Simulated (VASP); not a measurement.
# Pb (Im-3m) in VASP: notebook

Aim: see how the results for Pb move with the level of theory and the settings. Levels: PBEsol, RPBE. Tasks: vibrations by perturbation theory, elastic constants, band structure.

All numbers are computed with VASP 6.6.1; they aren't measurements. Logs are shortened: lines on timing, memory, paths and dates and some standing lists are left out, and cuts for length are marked.

## (1) The cell of the first run

The structure is cubic, space group Im-3m (No. 229). Conventional cell: a = 3.959 Å, b = 3.959 Å, c = 3.959 Å, α = 90.00°, β = 90.00°, γ = 90.00°. Pb (site symmetry m-3m) has 14 Pb at 3.43 to 3.96 Å within 4.5 Å.

This isn't the form of Pb at room conditions, which is fcc.

## (2) Vibrations by perturbation theory, PBEsol

INCAR reads:

```
ALGO = Normal
EDIFF = 1E-8
ENCUT = 520
GGA = PS
IBRION = 8
ISIF = 2
ISMEAR = -1
LASPH = T
LCHARG = F
LREAL = F
LWAVE = F
NELM = 80
NSW = 1
PREC = Accurate
SIGMA = 0.05
```

KPOINTS reads:

```
k-points
0
Gamma
  8 8 8
```

POSCAR reads:

```
Pb
1.0
   -1.9796595667      1.9796595667      1.9796595667
    1.9796595667     -1.9796595667      1.9796595667
    1.9796595667      1.9796595667     -1.9796595667
Pb
1
Direct
    0.0000000000      0.0000000000      0.0000000000
```

Potentials or basis: VASP PAW PBE potentials, release 64 (Pb_d).

Started as:

```sh
$ cat potpaw_PBE.64/Pb_d/POTCAR > POTCAR
$ mpirun -np 1 vasp_std > vasp.out
```

OUTCAR:

```text
EDIFF = 1E-8
   ENCUT = 520
   GGA = PS
   IBRION = 8
   ISIF = 2
   ISMEAR = -1
   LASPH = T
   LREAL = F
   NELM = 80
   NSW = 1
   PREC = Accurate

 ion  position               nearest neighbor table
   1  0.000  0.000  0.000-

  LATTYP: Found a body centered cubic cell.
 ALAT       =     3.9593191334

  Lattice vectors:

 A1 = (  -1.9796595667,   1.9796595667,   1.9796595667)
 A2 = (   1.9796595667,  -1.9796595667,   1.9796595667)
 A3 = (   1.9796595667,   1.9796595667,  -1.9796595667)

Analysis of symmetry for initial positions (statically):
=====================================================================
 Subroutine PRICEL returns:
 Original cell was already a primitive cell.

 Routine SETGRP: Setting up the symmetry group for a
 body centered cubic supercell.

 Subroutine GETGRP returns: Found 48 space group operations
 (whereof 48 operations were pure point group operations)
 out of a pool of 48 trial point group operations.

The static configuration has the point symmetry O_h .

Analysis of symmetry for dynamics (positions and initial velocities):
=====================================================================
 Subroutine PRICEL returns:
 Original cell was already a primitive cell.

 Routine SETGRP: Setting up the symmetry group for a
 body centered cubic supercell.

 Subroutine GETGRP returns: Found 48 space group operations
 (whereof 48 operations were pure point group operations)
 out of a pool of 48 trial point group operations.

The dynamic configuration has the point symmetry O_h .

 Subroutine INISYM returns: Found 48 space group operations
 (whereof 48 operations are pure point group operations),
 and found     1 'primitive' translations

----------------------------------------------------------------------------------------

                                     Primitive cell

  volume of cell :      31.0336

  direct lattice vectors                    reciprocal lattice vectors
    -1.979659567  1.979659567  1.979659567     0.000000000  0.252568678  0.252568678
     1.979659567 -1.979659567  1.979659567     0.252568678  0.000000000  0.252568678
     1.979659567  1.979659567 -1.979659567     0.252568678  0.252568678  0.000000000

  length of vectors
     3.428870951  3.428870951  3.428870951     0.357186050  0.357186050  0.357186050

  position of ions in fractional coordinates (direct lattice)
     0.000000000  0.000000000  0.000000000

  ion indices of the primitive-cell ions
   primitive index   ion index
                 1           1

----------------------------------------------------------------------------------------

 KPOINTS: k-points

Automatic generation of k-mesh.
 Grid dimensions read from file:
 generate k-points for:    8    8    8

 Generating k-lattice:

  Cartesian coordinates                     Fractional coordinates (reciprocal lattice)
     0.000000000  0.031571085  0.031571085     0.125000000  0.000000000  0.000000000
     0.031571085  0.000000000  0.031571085     0.000000000  0.125000000  0.000000000
     0.031571085  0.031571085  0.000000000     0.000000000  0.000000000  0.125000000

  Length of vectors
     0.044648256  0.044648256  0.044648256

  Shift w.r.t. Gamma in fractional coordinates (k-lattice)
     0.000000000  0.000000000  0.000000000

 Subroutine IBZKPT returns following result:
 ===========================================

 Found     29 irreducible k-points:

 Following reciprocal coordinates:
            Coordinates               Weight
  0.000000  0.000000  0.000000      1.000000
  0.125000  0.000000  0.000000     12.000000
  0.250000  0.000000  0.000000     12.000000
[... 60 lines left out ...]
     AMIX_MAG =   1.60;   BMIX_MAG =  1.00
  volume/ion in A,a.u.               =      31.03       209.42
  Fermi-wavevector in a.u.,A,eV,Ry     =   1.255568  2.372680 21.448927  1.576452
  Thomas-Fermi vector in A             =   2.389319
   LORBIT       =      0    0 simple, 1 ext, 2 COOP (PROOUT), +10 PAW based schemes
   GGA     = PS    functional components
   LHFCALC =     F    Hartree Fock is set to
   AEXX    =    0.0000 exact exchange contribution
   IVDW    =     0    specifies the selected vdW correction
   LEPSILON=     F    determine dielectric tensor
   LRPA    =     F    only Hartree local field effects (RPA)
 non-spin polarized calculation
  energy-cutoff  :      520.00
  volume of cell :       31.03
 maximum number of plane-waves:       887
 NGX is ok and might be reduce to    28
   NGX = 13   NGY = 13   NGZ = 13

--------------------------------------- Ionic step        1  -------------------------------------------

 number of electron      14.0000002 magnetization

 Free energy of the ion-electron system (eV)
  ---------------------------------------------------
  ext. energy  EPLUGINS =         0.00000000
  ---------------------------------------------------
  free energy    TOTEN  =        -3.97812249 eV

  energy without entropy =       -3.97563894  energy(sigma->0) =       -3.97688072

 E-fermi :   6.8725     XC(G=0): -10.2324

 val. band max:        6.8708015424   @ k =   0.5000   0.5000   0.3750
 cond. band min:       7.0279288340   @ k =   0.1250   0.1250   0.1250
 fundamental gap:      0.1571272916
 Fermi energy:         6.8725396012

 k-point     1 :       0.0000    0.0000    0.0000
  band No.  band energies     occupation
      1     -10.1774      2.00000
      2     -10.1774      2.00000
      3     -10.1774      2.00000
      4      -9.9499      2.00000
      5      -9.9499      2.00000
      6      -4.7697      2.00000
      7      14.2819      0.00000
      8      14.2819      0.00000
      9      14.2819      0.00000
     10      17.9170      0.00000
     11      17.9171      0.00000
[... 309 lines left out ...]
 k-point    24 :      -0.3750    0.3750    0.2500
  band No.  band energies     occupation
      1     -10.1343      2.00000
      2     -10.0687      2.00000
      3     -10.0493      2.00000
      4      -9.9783      2.00000
      5      -9.8868      2.00000
      6      -1.0141      2.00000
      7       5.6679      2.00000
      8       8.3170      0.00000
      9       9.0087      0.00000
     10      13.2167      0.00000
     11      17.4303      0.00000

 [... further k-points ...]

------------------------ aborting loop because EDIFF is reached ----------------------------------------

  FORCE on cell =-STRESS in cart. coord.  units (eV):
  Direction    XX          YY          ZZ          XY          YZ          ZX
  --------------------------------------------------------------------------------------
  -------------------------------------------------------------------------------------
  Total       -0.2944649     -0.2944649     -0.2944649      0.0000000      0.0000000     -0.0000000
  in kB      -15.2024156    -15.2024156    -15.2024156      0.0000000      0.0000000     -0.0000000
  external PRESSURE =     -15.2024156 kB  Pullay stress =       0.0000000 kB

 VOLUME and BASIS-vectors are now :
 -----------------------------------------------------------------------------
  energy-cutoff  :      520.00
  volume of cell :       31.03
      direct lattice vectors                 reciprocal lattice vectors
    -1.979659567  1.979659567  1.979659567     0.000000000  0.252568678  0.252568678
     1.979659567 -1.979659567  1.979659567     0.252568678  0.000000000  0.252568678
     1.979659567  1.979659567 -1.979659567     0.252568678  0.252568678  0.000000000

 POSITION                                       TOTAL-FORCE (eV/Angst)
 -----------------------------------------------------------------------------------
      0.00000      0.00000      0.00000        -0.000000      0.000000      0.000000
 -----------------------------------------------------------------------------------
    total drift:                               -0.000000     -0.000000     -0.000000

  FREE ENERGIE OF THE ION-ELECTRON SYSTEM (eV)
  ---------------------------------------------------
  free  energy   TOTEN  =        -3.9781224939 eV

  energy  without entropy=       -3.9756389410  energy(sigma->0) =       -3.97688072

[... ionic steps 2 to 3 ...]

--------------------------------------- Ionic step        4  -------------------------------------------

 Free energy of the ion-electron system (eV)
  ---------------------------------------------------
  ---------------------------------------------------
  free energy    TOTEN  =        -0.32168133 eV

  energy without entropy =       -0.32168133

------------------------ aborting loop because EDIFF is reached ----------------------------------------

 INTERNAL STRAIN TENSOR  FOR ION    1  DIRECTION 1   (eV/Angst):
 -----------------------------------------------------------------------------
    -0.01200  0.00000 -0.00000
    -0.00000  0.00493 -0.00000
    -0.00000 -0.00000  0.00493

 INTERNAL STRAIN TENSOR FOR ION    1 for displacements in x,y,z  (eV/Angst):
          X           Y           Z          XY          YZ          ZX
  --------------------------------------------------------------------------------
  x     0.00000     0.00000     0.00000     0.00000     0.00000     0.00000
  y     0.00000     0.00000     0.00000     0.00000     0.00000     0.00000
  z     0.00000     0.00000     0.00000     0.00000     0.00000     0.00000

 SECOND DERIVATIVES (NOT SYMMETRIZED)
 ------------------------------------
               1X          1Y          1Z
  1X    -0.012675    0.000000    0.000000
  1Y     0.000000   -0.012675    0.000000
  1Z     0.000000    0.000000   -0.012675

 Eigenvectors and eigenvalues of the dynamical matrix
 ----------------------------------------------------

   1 f  =    0.122271 THz     0.768251 2PiTHz    4.078521 cm-1     0.505672 meV
             X         Y         Z           dx          dy          dz
      0.000000  0.000000  0.000000     1.000000    0.000000    0.000000

   2 f  =    0.122271 THz     0.768251 2PiTHz    4.078521 cm-1     0.505672 meV
             X         Y         Z           dx          dy          dz
      0.000000  0.000000  0.000000     0.000000    1.000000    0.000000

   3 f  =    0.122271 THz     0.768251 2PiTHz    4.078521 cm-1     0.505672 meV
             X         Y         Z           dx          dy          dz
      0.000000  0.000000  0.000000     0.000000    0.000000    1.000000

--------------------------------------------------------------------------------------------------------

 ELASTIC MODULI CONTR FROM IONIC RELAXATION (kBar)
 Direction    XX          YY          ZZ          XY          YZ          ZX
 --------------------------------------------------------------------------------
 XX           0.0000      0.0000      0.0000      0.0000      0.0000      0.0000
 YY           0.0000      0.0000      0.0000      0.0000      0.0000      0.0000
 ZZ           0.0000      0.0000      0.0000      0.0000      0.0000      0.0000
 XY           0.0000      0.0000      0.0000      0.0000      0.0000      0.0000
 YZ           0.0000      0.0000      0.0000      0.0000      0.0000      0.0000
 ZX           0.0000      0.0000      0.0000      0.0000      0.0000      0.0000
 --------------------------------------------------------------------------------
```

Run time: 89 s. Hardware: 1 thread of Intel Xeon 8259CL, shared host; peak memory 0.19 GiB.

Caveat: the cell stands under pressure or tension, which shifts response properties; the PAW data sets were made with another functional, which shifts forces and pressure a little; spin-orbit coupling is left out, which moves the levels of the heavy elements.

## (3) Elastic constants, PBEsol

INCAR reads:

```
PREC = Accurate
ENCUT = 600
EDIFF = 1E-8
ISMEAR = -1
SIGMA = 0.05
LREAL = F
LASPH = T
NELM = 60
ALGO = Normal
ISIF = 3
LWAVE = F
LCHARG = F
GGA = PS
IBRION = 6
NFREE = 2
POTIM = 0.015
NSW = 1
```

KPOINTS reads:

```
Automatic mesh
0
Gamma
  8 8 8
```

POSCAR is that of step 2.

Potentials or basis: VASP PAW PBE potentials, release 64 (Pb_d).

Started as:

```sh
$ cat potpaw_PBE.64/Pb_d/POTCAR > POTCAR
$ mpirun -np 1 vasp_std > vasp.out
```

It took 8.7 min on 1 thread of Intel Xeon 8259CL, shared host; peak memory 0.25 GiB.

It converged, with:

- Elastic constants C11, C12, C44: 22, 51, 39 GPa
- Voigt bulk modulus: 41 GPa

Elastic tensor in Voigt notation (GPa, in the Cartesian axes of the cell as first typed):
```
22 51 51  0  0  0
51 22 51  0  0  0
51 51 22  0  0  0
 0  0  0 39  0  0
 0  0  0  0 39  0
 0  0  0  0  0 39
```

Clamped-ion elastic tensor (GPa):
```
22 51 51  0  0  0
51 22 51  0  0  0
51 51 22  0  0  0
 0  0  0 39  0  0
 0  0  0  0 39  0
 0  0  0  0  0 39
```

Note on the elastic constants: the cell is under a tension of 1.5 GPa (a pressure of −1.5 GPa), the mean of the first three numbers on OUTCAR's first "in kB" line. That line isn't among those quoted here. With IBRION = 6, VASP's tables follow a convention in which the nine constants of the upper-left block (C11, C12, …, C33) lack the cell's pressure, while stability, moduli and sound speeds follow from the slopes of stress against strain, which include it. So 1.5 GPa was taken from those nine, and the others, such as C44, are unchanged. That makes C11 22 GPa in place of 23, and the Voigt bulk modulus 41 GPa in place of 43.

Caveat: the cell is under stress, which shifts elastic constants; the elastic tensor has a negative eigenvalue, so either the cell is unstable as it stands or the mesh is too thin; the PAW data sets were made with another functional, which shifts forces and pressure a little; spin-orbit coupling is left out, which moves the levels of the heavy elements.

## (4) Band structure, RPBE

INCAR reads:

```
ALGO = Normal ; EDIFF = 1E-6
ENCUT = 280 ; GGA = RP
GGA_COMPAT = False ; ISMEAR = 2
LASPH = True ; LCHARG = False
LREAL = False ; LWAVE = False
NBANDS = 21 ; NELM = 120
PREC = Accurate ; SIGMA = 0.1
```

KPOINTS reads:

```
Automatic mesh
0
Gamma
  11 11 11
  0 0 0
```

KPOINTS_OPT reads:

```
path GHNGPH,PN
12
line-mode
reciprocal
 0.0000000000  0.0000000000  0.0000000000  G
 0.5000000000 -0.5000000000  0.5000000000  H

 0.5000000000 -0.5000000000  0.5000000000  H
 0.0000000000  0.0000000000  0.5000000000  N

 0.0000000000  0.0000000000  0.5000000000  N
 0.0000000000  0.0000000000  0.0000000000  G

 0.0000000000  0.0000000000  0.0000000000  G
 0.2500000000  0.2500000000  0.2500000000  P

 0.2500000000  0.2500000000  0.2500000000  P
 0.5000000000 -0.5000000000  0.5000000000  H

 0.2500000000  0.2500000000  0.2500000000  P
 0.0000000000  0.0000000000  0.5000000000  N
```

POSCAR is that of step 3.

Started as:

```sh
$ cat potpaw_PBE.64/Pb_d/POTCAR > POTCAR
$ mpirun -np 1 vasp_std > vasp.out
```

Run time: 18 s. Hardware: 1 thread of Intel Xeon Platinum 8259CL at 2.50GHz (Skylake/Cascade Lake), shared host; peak memory 0.14 GiB.

Results (log left out):

```
Free energy             : -3.1200 eV
Pressure                : 2.4 GPa
Band gap along the path : zero within the smearing
```

Levels at the corners of the path, in eV from the Fermi level:
```
point  band 3  band 4  band 5  band 6  band 7  band 8  band 9  band 10  band 11  band 12
    Γ  -17.21  -16.99  -16.99  -11.65    7.41    7.41    7.41    11.00    11.00    11.00
    H  -16.89  -16.89  -16.89   -5.30   -0.39   -0.39   -0.39     4.47     4.47    16.32
    H  -16.89  -16.89  -16.89   -5.30   -0.39   -0.39   -0.39     4.47     4.47    16.32
    N  -17.00  -17.00  -16.85   -7.92   -4.00    3.36    5.04     7.36     8.78    13.72
    N  -17.00  -17.00  -16.85   -7.92   -4.00    3.36    5.04     7.36     8.78    13.72
    Γ  -17.21  -16.99  -16.99  -11.65    7.41    7.41    7.41    11.00    11.00    11.00
    Γ  -17.21  -16.99  -16.99  -11.65    7.41    7.41    7.41    11.00    11.00    11.00
    P  -17.12  -16.99  -16.99   -7.24   -1.06   -1.06   -1.06    16.51    16.51    16.51
    P  -17.12  -16.99  -16.99   -7.24   -1.06   -1.06   -1.06    16.51    16.51    16.51
    H  -16.89  -16.89  -16.89   -5.30   -0.39   -0.39   -0.39     4.47     4.47    16.32
    P  -17.12  -16.99  -16.99   -7.24   -1.06   -1.06   -1.06    16.51    16.51    16.51
    N  -17.00  -17.00  -16.85   -7.92   -4.00    3.36    5.04     7.36     8.78    13.72
```

Caveat: the cutoff is under 1.25 times the usual one of these potentials, so pressure, stress and relaxed cells hold a basis-set (Pulay) error; the PAW data sets were made with another functional, which shifts forces and pressure a little; spin-orbit coupling is left out, which moves the levels of the heavy elements.

## (5) Band structure, RPBE

INCAR reads:

```
ALGO = Normal ; EDIFF = 1E-7
ENCUT = 480 ; GGA = RP
GGA_COMPAT = False ; ISMEAR = 2
LASPH = True ; LCHARG = False
LREAL = False ; LWAVE = False
NBANDS = 31 ; NELM = 120
PREC = Accurate ; SIGMA = 0.05
```

KPOINTS reads:

```
Automatic mesh
0
Gamma
  22 22 22
  0 0 0
```

KPOINTS_OPT is that of step 4.

POSCAR is that of step 4.

Started as:

```sh
$ cat potpaw_PBE.64/Pb_d/POTCAR > POTCAR
$ mpirun -np 1 vasp_std > vasp.out
```

It took 4 min on 1 thread of Intel Xeon Platinum 8259CL at 2.50GHz (Skylake/Cascade Lake), shared host; peak memory 0.44 GiB.

It converged, with:

| Property | Result |
| --- | --- |
| Free energy | -3.1199 eV |
| Pressure | 2.7 GPa |
| Band gap along the path | zero within the smearing |

Levels at the corners of the path, in eV from the Fermi level:
```
point  band 3  band 4  band 5  band 6  band 7  band 8  band 9  band 10  band 11  band 12
    Γ  -17.18  -16.96  -16.96  -11.60    7.47    7.47    7.47    11.05    11.05    11.05
    H  -16.86  -16.86  -16.86   -5.24   -0.34   -0.34   -0.34     4.52     4.52    16.37
    H  -16.86  -16.86  -16.86   -5.24   -0.34   -0.34   -0.34     4.52     4.52    16.37
    N  -16.97  -16.97  -16.82   -7.86   -3.94    3.41    5.09     7.41     8.83    13.78
    N  -16.97  -16.97  -16.82   -7.86   -3.94    3.41    5.09     7.41     8.83    13.78
    Γ  -17.18  -16.96  -16.96  -11.60    7.47    7.47    7.47    11.05    11.05    11.05
    Γ  -17.18  -16.96  -16.96  -11.60    7.47    7.47    7.47    11.05    11.05    11.05
    P  -17.08  -16.97  -16.97   -7.18   -1.01   -1.01   -1.01    16.56    16.56    16.56
    P  -17.08  -16.97  -16.97   -7.18   -1.01   -1.01   -1.01    16.56    16.56    16.56
    H  -16.86  -16.86  -16.86   -5.24   -0.34   -0.34   -0.34     4.52     4.52    16.37
    P  -17.08  -16.97  -16.97   -7.18   -1.01   -1.01   -1.01    16.56    16.56    16.56
    N  -16.97  -16.97  -16.82   -7.86   -3.94    3.41    5.09     7.41     8.83    13.78
```

Caveat: the PAW data sets were made with another functional, which shifts forces and pressure a little; spin-orbit coupling is left out, which moves the levels of the heavy elements.

[end of part 1 of 2]
